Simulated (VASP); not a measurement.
A run of VASP 6.6.1:

INCAR

```
  PREC = Accurate
  ENCUT = 500
  EDIFF = 1E-6
  ISMEAR = 0
  SIGMA = 0.1
  LREAL = F
  LASPH = T
  NELM = 200
  ALGO = Normal
  ISIF = 2
  LWAVE = F
  LCHARG = T
  GGA = PE
  LELF = T
  LVHAR = T
  NBANDS = 30
  GGA_COMPAT = F
  LMAXMIX = 6
```

KPOINTS

```
Automatic mesh
0
Gamma
  4 8 4
```

Contents of POSCAR:

```
HoSiI4
1.0
    8.6296591536      0.0000000000     -1.3223823253
    0.0000000000      4.2974783435      0.0000000000
   -2.5216950096      0.0000000000      7.7506026020
Ho Si I
1 1 4
Direct
    0.5000000000      0.5000000000      0.5000000000
    0.0000000000      0.0000000000      1.0000000000
    0.2908177073      0.0000000000      0.5674175550
    0.7427249483      0.5000000000      0.9119174212
    0.2572750517      0.5000000000      0.0880825788
    0.7091822927      1.0000000000      0.4325824450
```

Potentials or basis: VASP PAW PBE potentials, release 64 (Ho_3, Si, I), 4f in core.

Launch:

```console
$ cat potpaw_PBE.64/Ho_3/POTCAR potpaw_PBE.64/Si/POTCAR potpaw_PBE.64/I/POTCAR > POTCAR
$ mpirun -np 1 vasp_std > vasp.out
```

Hardware: 1 thread of Intel(R) Xeon(R) Platinum 8259CL CPU @ 2.50GHz (Skylake/Cascade Lake), on a shared host.

Task: How long does it take, and how much memory?

Result: It took 7.4 min on 1 thread of Intel(R) Xeon(R) Platinum 8259CL CPU @ 2.50GHz (Skylake/Cascade Lake), with other jobs on the host, peak memory 0.58 GiB. Counts: scf iterations 19, k points 50.
